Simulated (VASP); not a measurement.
# RuS2 in VASP: a series of runs

RuS2 is run at these levels: PBE; tasks: relaxation of shape and atoms at fixed volume, single point.

Everything below comes from runs of VASP 6.6.1. Logs are shortened: lines on timing, memory, paths and dates and some standing lists are left out, and cuts for length are marked.

### 1 The cell of the first run

It takes space group P-3m1 (No. 164, trigonal). The conventional cell has a = 3.459 Å, b = 3.459 Å, c = 5.194 Å, α = 90.00°, β = 90.00°, γ = 120.00°. Ru (site symmetry -3m) has 6 S at 2.39 Å within 3.2 Å. Within 3.5 Å of S (site symmetry 3m) lie 3 Ru at 2.39 Å and 12 S at 3.24 to 3.46 Å.

### 2 Relaxation of shape and atoms at fixed volume, PBE, collinear spin, ferromagnetic start (17.94 Å³/atom)

Contents of INCAR:

```
SYSTEM = RuS2
PREC = Accurate
ENCUT = 500
EDIFF = 1E-7
ISMEAR = 0
SIGMA = 0.05
LREAL = .False.
LASPH = .True.
NELM = 200
ALGO = Normal
ISIF = 4
LWAVE = .False.
LCHARG = .False.
ISPIN = 2
MAGMOM = 0.58 0 0
LORBIT = 11
LMAXMIX = 4
GGA = PE
IBRION = 2
NSW = 60
EDIFFG = -0.01
GGA_COMPAT = .False.
NELMIN = 4
```

Contents of KPOINTS:

```
regular mesh
0
Gamma
  12 12 8
  0 0 0
```

Contents of POSCAR:

```
RuS2
1.0
    3.4590873733      0.0000000000      0.0000000000
   -1.7295436866      2.9956575392      0.0000000000
    0.0000000000      0.0000000000      5.1935138830
Ru S
1 2
Direct
    0.0000000000      0.0000000000      0.0000000000
    0.3333333333      0.6666666667      0.2537758778
    0.6666666667      0.3333333333      0.7462241222
```

Potentials or basis: VASP PAW PBE potentials, release 64 (Ru_pv, S).

On the command line:

```console
$ cat potpaw_PBE.64/Ru_pv/POTCAR potpaw_PBE.64/S/POTCAR > POTCAR
$ mpirun -np 1 vasp_std > vasp.out
```

OUTCAR:

```text
SYSTEM = RuS2
   PREC = Accurate
   ENCUT = 500
   EDIFF = 1E-7
   ISMEAR = 0
   LREAL = .False.
   LASPH = .True.
   NELM = 200
   ISIF = 4
   ISPIN = 2
   LORBIT = 11
   GGA = PE
   IBRION = 2
   NSW = 60
   EDIFFG = -0.01
   NELMIN = 4

 ion  position               nearest neighbor table
   1  0.000  0.000  0.000-   2 2.39   3 2.39   2 2.39   3 2.39   3 2.39   2 2.39
   2  0.333  0.667  0.254-   1 2.39   1 2.39   1 2.39
   3  0.667  0.333  0.746-   1 2.39   1 2.39   1 2.39

  LATTYP: Found a hexagonal cell.
 ALAT       =     3.4590873733
 C/A-ratio  =     1.5014115929

  Lattice vectors:

 A1 = (   3.4590873733,   0.0000000000,   0.0000000000)
 A2 = (  -1.7295436866,   2.9956575392,   0.0000000000)
 A3 = (   0.0000000000,   0.0000000000,   5.1935138830)

Analysis of symmetry for initial positions (statically):
=====================================================================
 Subroutine PRICEL returns:
 Original cell was already a primitive cell.

 Routine SETGRP: Setting up the symmetry group for a
 hexagonal supercell.

 Subroutine GETGRP returns: Found 12 space group operations
 (whereof 12 operations were pure point group operations)
 out of a pool of 24 trial point group operations.

The static configuration has the point symmetry D_3d.

Analysis of symmetry for dynamics (positions and initial velocities):
=====================================================================
 Subroutine PRICEL returns:
 Original cell was already a primitive cell.

 Routine SETGRP: Setting up the symmetry group for a
 hexagonal supercell.

 Subroutine GETGRP returns: Found 12 space group operations
 (whereof 12 operations were pure point group operations)
 out of a pool of 24 trial point group operations.

The dynamic configuration has the point symmetry D_3d.

Analysis of structural, dynamic, and magnetic symmetry:
=====================================================================
 Subroutine PRICEL returns:
 Original cell was already a primitive cell.

 Routine SETGRP: Setting up the symmetry group for a
 hexagonal supercell.

 Subroutine GETGRP returns: Found 12 space group operations
 (whereof 12 operations were pure point group operations)
 out of a pool of 24 trial point group operations.

The overall configuration has the point symmetry D_3d.

 Subroutine INISYM returns: Found 12 space group operations
 (whereof 12 operations are pure point group operations),
 and found     1 'primitive' translations

----------------------------------------------------------------------------------------

                                     Primitive cell

  volume of cell :      53.8164

  direct lattice vectors                    reciprocal lattice vectors
     3.459087373  0.000000000  0.000000000     0.289093594  0.166908264  0.000000000
    -1.729543687  2.995657539  0.000000000     0.000000000  0.333816528  0.000000000
     0.000000000  0.000000000  5.193513883     0.000000000  0.000000000  0.192547863

  length of vectors
     3.459087373  3.459087373  5.193513883     0.333816528  0.333816528  0.192547863

  position of ions in fractional coordinates (direct lattice)
     0.000000000  0.000000000  0.000000000
     0.333333333  0.666666667  0.253775878
     0.666666667  0.333333333  0.746224122

  ion indices of the primitive-cell ions
   primitive index   ion index
                 1           1
                 2           2
                 3           3

----------------------------------------------------------------------------------------

 KPOINTS: regular mesh

Automatic generation of k-mesh.
 Grid dimensions read from file:
 generate k-points for:   12   12    8

 Generating k-lattice:

  Cartesian coordinates                     Fractional coordinates (reciprocal lattice)
     0.024091133  0.013909022  0.000000000     0.083333333 -0.000000000  0.000000000
     0.000000000  0.027818044  0.000000000     0.000000000  0.083333333  0.000000000
     0.000000000  0.000000000  0.024068483     0.000000000  0.000000000  0.125000000

  Length of vectors
     0.027818044  0.027818044  0.024068483

  Shift w.r.t. Gamma in fractional coordinates (k-lattice)
     0.000000000  0.000000000  0.000000000

 Subroutine IBZKPT returns following result:
 ===========================================

 Found    131 irreducible k-points:

 Following reciprocal coordinates:
            Coordinates               Weight
  0.000000  0.000000  0.000000      1.000000
  0.083333 -0.000000  0.000000      6.000000
  0.166667 -0.000000  0.000000      6.000000
  0.250000 -0.000000  0.000000      6.000000
  0.333333 -0.000000  0.000000      6.000000
  0.416667 -0.000000  0.000000      6.000000
[... 16 lines left out ...]
  0.166667 -0.000000  0.125000      6.000000
  0.000000  0.166667  0.125000      6.000000
 [... further k-points ...]
   k-points           NKPTS =    131   k-points in BZ     NKDIM =    131   number of bands    NBANDS=     17
   number of dos      NEDOS =    301   number of ions     NIONS =      3
   total plane-waves  NPLWV =  31360
   dimension x,y,z NGX =    28 NGY =   28 NGZ =   40
   dimension x,y,z NGXF=    56 NGYF=   56 NGZF=   80
   ions per type =               1   2
   NGX,Y,Z   is equivalent  to a cutoff of  13.46, 13.46, 12.80 a.u.
   NGXF,Y,Z  is equivalent  to a cutoff of  26.91, 26.91, 25.61 a.u.
 SYSTEM =  RuS2
   PREC   = accura    normal or accurate (medium, high low for compatibility)
   ISTART =      0    job   : 0-new  1-cont  2-samecut
   ICHARG =      2    charge: 1-file 2-atom 10-const
   ISPIN  =      2    spin polarized calculation?
   LNONCOLLINEAR =      F non collinear calculations
   LSORBIT =      F    spin-orbit coupling
   LASPH  =      T    aspherical Exc in radial PAW
   ENCUT  =  500.0 eV  36.75 Ry    6.06 a.u.   6.31  6.31  9.47*2*pi/ulx,y,z
   NELM   =    200;   NELMIN=  4; NELMDL= -5     # of ELM steps
   EDIFF  = 0.1E-06   stopping-criterion for ELM
   LREAL  =      F    real-space projection
   EDIFFG = -.1E-01   stopping-criterion for IOM
   NSW    =     60    number of steps for IOM
   IBRION =      2    ionic relax: 0-MD 1-quasi-New 2-CG
   NFREE  =      1    steps in history (QN), initial steepest desc. (CG)
   ISIF   =      4    stress and relaxation
   ISYM   =      2    0-nonsym 1-usesym 2-fastsym
   POTIM  = 0.5000    time-step for ionic-motion
   TEBEG  =    0.0;   TEEND  =   0.0 temperature during run
   PSTRESS=    0.0 pullay stress
   NELECT =      26.0000    total number of electrons
   NUPDOWN=      -1.0000    fix difference up-down
   EMIN   =  10.00;   EMAX   =-10.00  energy-range for DOS
   EFERMI =   0.00;   METHOD = LEGACY
   ISMEAR =     0;   SIGMA  =   0.05  broadening in eV -4-tet -1-fermi 0-gaus
   EFERMI_NEDOS =   21; number of points for ismear=-14 and -15
   IALGO  =     38    algorithm
   IMIX   =      4    mixing-type and parameters
     AMIX     =   0.40;   BMIX     =  1.00
     AMIX_MAG =   1.60;   BMIX_MAG =  1.00
  volume/ion in A,a.u.               =      17.94       121.06
  Fermi-wavevector in a.u.,A,eV,Ry     =   1.284579  2.427503 22.451575  1.650144
  Thomas-Fermi vector in A             =   2.416765
   LORBIT       =     11    0 simple, 1 ext, 2 COOP (PROOUT), +10 PAW based schemes
   GGA     = PE    functional components
   LHFCALC =     F    Hartree Fock is set to
   AEXX    =    0.0000 exact exchange contribution
   IVDW    =     0    specifies the selected vdW correction
   LEPSILON=     F    determine dielectric tensor
   LRPA    =     F    only Hartree local field effects (RPA)
 conjugate gradient relaxation of ions
 spin polarized calculation
 Gauss-broadening in eV      SIGMA  =   0.05
  energy-cutoff  :      500.00
  volume of cell :       53.82
 maximum number of plane-waves:      1388
 NGX is ok and might be reduce to    28

--------------------------------------- Ionic step        1  -------------------------------------------

 number of electron      25.9999996 magnetization       0.9096421

 Free energy of the ion-electron system (eV)
  ---------------------------------------------------
  ext. energy  EPLUGINS =         0.00000000
  ---------------------------------------------------
  free energy    TOTEN  =       -17.99377494 eV

  energy without entropy =      -17.98993286  energy(sigma->0) =      -17.99185390

------------------------ aborting loop because EDIFF is reached ----------------------------------------

  FORCE on cell =-STRESS in cart. coord.  units (eV):
  Direction    XX          YY          ZZ          XY          YZ          ZX
  --------------------------------------------------------------------------------------
  -------------------------------------------------------------------------------------
  Total       -0.9705834     -0.9705834     -0.6607042     -0.0000000     -0.0000000      0.0000000
  in kB      -28.8953815    -28.8953815    -19.6699232     -0.0000000     -0.0000000      0.0000000
  external PRESSURE =     -25.8202287 kB  Pullay stress =       0.0000000 kB
[... 170 lines left out ...]
  energy  without entropy=      -17.9967657333  energy(sigma->0) =      -17.99881732

--------------------------------------- Ionic step        6  -------------------------------------------

 number of electron      25.9999995 magnetization       0.8877647

 Free energy of the ion-electron system (eV)
  ---------------------------------------------------
  ext. energy  EPLUGINS =         0.00000000
  ---------------------------------------------------
  free energy    TOTEN  =       -18.00092444 eV

  energy without entropy =      -17.99691272  energy(sigma->0) =      -17.99891858

 E-fermi :   6.5046     XC(G=0): -10.7746

 val. band max:        6.5045026299   @ k =  -0.1667   0.4167   0.1250
 cond. band min:       6.5062449663   @ k =   0.4167   0.1667   0.1250
 fundamental gap:      0.0017423364
 Fermi energy:         6.5046013298

 spin component 1

 k-point     1 :       0.0000    0.0000    0.0000
  band No.  band energies     occupation
      1     -36.4962      1.00000
      2     -36.4959      1.00000
      3     -36.4959      1.00000
      4      -8.0186      1.00000
      5      -5.7015      1.00000
      6       0.2011      1.00000
[... 9 lines left out ...]
     16       9.3322      0.00000
     17      12.0498      0.00000
[... 443 lines left out ...]
      1     -36.5135      1.00000
      2     -36.5002      1.00000
      3     -36.4934      1.00000
      4      -7.6431      1.00000
      5      -5.8417      1.00000
      6       0.6457      1.00000
[... 9 lines left out ...]
     16       9.0447      0.00000
     17      13.2673      0.00000

 [... further k-points ...]

 spin component 2

 k-point     1 :       0.0000    0.0000    0.0000
  band No.  band energies     occupation
      1     -36.0627      1.00000
      2     -35.9948      1.00000
      3     -35.9948      1.00000
      4      -7.9074      1.00000
      5      -5.5873      1.00000
      6       0.3646      1.00000
[... 9 lines left out ...]
     16       9.5573      0.00000
     17      12.1054      0.00000
[... 443 lines left out ...]
      1     -36.0599      1.00000
      2     -36.0128      1.00000
      3     -35.9991      1.00000
      4      -7.5318      1.00000
      5      -5.7249      1.00000
      6       0.8172      1.00000
[... 9 lines left out ...]
     16       9.2484      0.00000
     17      13.3461      0.00000

 [... further k-points ...]

------------------------ aborting loop because EDIFF is reached ----------------------------------------

  FORCE on cell =-STRESS in cart. coord.  units (eV):
  Direction    XX          YY          ZZ          XY          YZ          ZX
  --------------------------------------------------------------------------------------
  -------------------------------------------------------------------------------------
  Total       -0.2164340     -0.2164340     -0.2004693     -0.0000000      0.0000000      0.0000000
  in kB       -6.4434882     -6.4434882     -5.9682001     -0.0000000      0.0000000      0.0000000
  external PRESSURE =      -6.2850588 kB  Pullay stress =       0.0000000 kB
[... 18 lines left out ...]
  FREE ENERGIE OF THE ION-ELECTRON SYSTEM (eV)
  ---------------------------------------------------
  free  energy   TOTEN  =       -18.0009244416 eV

  energy  without entropy=      -17.9969127241  energy(sigma->0) =      -17.99891858

 reached required accuracy - stopping structural energy minimisation

 total charge

# of ion       s       p       d       tot
------------------------------------------
    1        0.339   6.278   5.967  12.585
    2        1.362   2.282   0.000   3.644
    3        1.362   2.282   0.000   3.644
--------------------------------------------------
tot          3.064  10.841   5.967  19.872

 magnetization (x)

# of ion       s       p       d       tot
------------------------------------------
    1        0.011   0.016   0.613   0.640
    2        0.003   0.069   0.000   0.072
    3        0.003   0.069   0.000   0.072
--------------------------------------------------
tot          0.017   0.155   0.613   0.785
```

Wall time 6.2 min (1 thread of Intel Xeon 6975P-C (Granite Rapids), shared host); peak memory 0.33 GiB.

Results:

| Item | Value |
| --- | --- |
| Free energy | -18.0009 eV |
| Energy gained by relaxing | 2.4 meV/atom |
| Ionic steps | 6 |
| Pressure after relaxing | -0.6 GPa |
| Largest force after relaxing | 0.003 eV/Å |
| Net moment | 0.89 μB per cell |
| Site moments | Ru +0.64; S +0.07 μB |
| Valence electrons inside the program's atomic spheres | Ru 12.59; S 3.64 |

Forces in eV/Å, atoms in the order of the input:
```
Ru   0.000  0.000  0.000
S    0.000  0.000  0.003
S    0.000  0.000 -0.003
```

The path:
```csv
step,energy change (eV),largest force (eV/Å),pressure (GPa),volume (Å³)
1,0.0000,0.2376,-2.58,53.82
2,-0.0050,0.1199,-1.70,53.82
3,-0.0070,0.0056,-0.73,53.82
4,-0.0070,0.0139,-0.67,53.82
5,-0.0071,0.0088,-0.65,53.82
6,-0.0071,0.0032,-0.63,53.82
```

Final structure:
```
Ru S
1.0
     3.44232    0.00000    0.00000
    -1.72116    2.98113    0.00000
     0.00000    0.00000    5.24424
Ru S
1 2
Direct
  0.00000 0.00000 0.00000
  0.33333 0.66667 0.24928
  0.66667 0.33333 0.75072
```

### 3 Single point, PBE, collinear spin, ferromagnetic start (19.35 Å³/atom)

This run uses another cell than the first one, of 19.35 Å³/atom.

Contents of INCAR:

```
SYSTEM = RuS2
  ALGO = Normal
  EDIFF = 1E-6
  ENCUT = 520
  GGA = PE
  ISIF = 2
  ISMEAR = 0
  ISPIN = 2
  LASPH = .True.
  LCHARG = .False.
  LMAXMIX = 4
  LORBIT = 11
  LREAL = .False.
  LWAVE = .False.
  MAGMOM = 0.68 0 0
  NBANDS = 24
  NELM = 150
  PREC = Accurate
  SIGMA = 0.05
```

Contents of KPOINTS:

```
k-points
0
Gamma
  12 12 8
  0 0 0
```

Contents of POSCAR:

```
RuS2
1.0
    3.4488483748      0.0000000000      0.0000000000
   -1.7244241874      2.9867903064      0.0000000000
    0.0000000000      0.0000000000      5.6341534536
Ru S
1 2
Direct
    0.0000000000      0.0000000000      0.0000000000
    0.3333333333      0.6666666667      0.2331517752
    0.6666666667      0.3333333333      0.7668482248
```

Potentials or basis: VASP PAW PBE potentials, release 64 (Ru_pv, S).

On the command line:

```console
$ cat potpaw_PBE.64/Ru_pv/POTCAR potpaw_PBE.64/S/POTCAR > POTCAR
$ mpirun -np 1 vasp_std > vasp.out
```

Wall time 6.9 min (1 thread of Intel Xeon Platinum 8259CL at 2.50GHz (Skylake/Cascade Lake), shared host); peak memory 0.39 GiB.

The run converged. Its results:

```
Free energy                                           : -17.9725 eV
Pressure                                              : -1.5 GPa
Largest force                                         : 0.016 eV/Å
Net moment                                            : 1.08 μB per cell
Site moments                                          : Ru +0.77; S +0.09 μB
Valence electrons inside the program's atomic spheres : Ru 12.55; S 3.65
```

Forces on the atoms (eV/Å):
```
Ru   0.000  0.000  0.000
S    0.000  0.000 -0.016
S    0.000  0.000  0.016
```

Stress tensor (GPa, compression positive):
```
-1.59  0.00  0.00
 0.00 -1.59  0.00
 0.00  0.00 -1.44
```

Levels at points of the mesh, in eV from the Fermi level:
Spin up:
```tsv
k point	band 10	band 11	band 12	band 13	band 14	band 15	band 16	band 17	band 18	band 19
(0.00, 0.00, 0.00)	-2.03	-0.72	-0.45	-0.45	-0.30	2.97	2.97	5.85	6.56	9.25
(0.50, 0.00, 0.00)	-2.68	-2.12	-1.49	-1.12	-0.50	2.86	3.17	6.77	6.83	8.52
(0.00, 0.00, 0.50)	-2.04	-2.04	-0.57	-0.57	0.04	3.23	3.23	6.23	8.23	9.20
(0.50, 0.00, 0.50)	-1.89	-1.80	-1.50	-1.12	-0.59	2.72	3.42	5.83	6.33	7.69
```
Spin down:
| k point | band 9 | band 10 | band 11 | band 12 | band 13 | band 14 | band 15 | band 16 |
| --- | --- | --- | --- | --- | --- | --- | --- | --- |
| (0.00, 0.00, 0.00) | -1.44 | -1.44 | -0.28 | -0.28 | -0.27 | -0.21 | 3.24 | 3.24 |
| (0.50, 0.00, 0.00) | -3.82 | -2.57 | -1.96 | -1.07 | -0.39 | 0.13 | 3.13 | 3.43 |
| (0.00, 0.00, 0.50) | -2.24 | -1.45 | -1.45 | -0.40 | -0.40 | 0.43 | 3.51 | 3.51 |
| (0.50, 0.00, 0.50) | -3.65 | -1.73 | -1.38 | -1.36 | -0.40 | 0.06 | 2.98 | 3.68 |

Caveat: an empty level that is flat over the whole mesh can mark a ghost state of the potentials, or a narrow d or f band; this functional lacks dispersion, which binds layers or chains, so the pressure and a relaxed spacing across them are unreliable.

(Continued in part 2 of 2.)
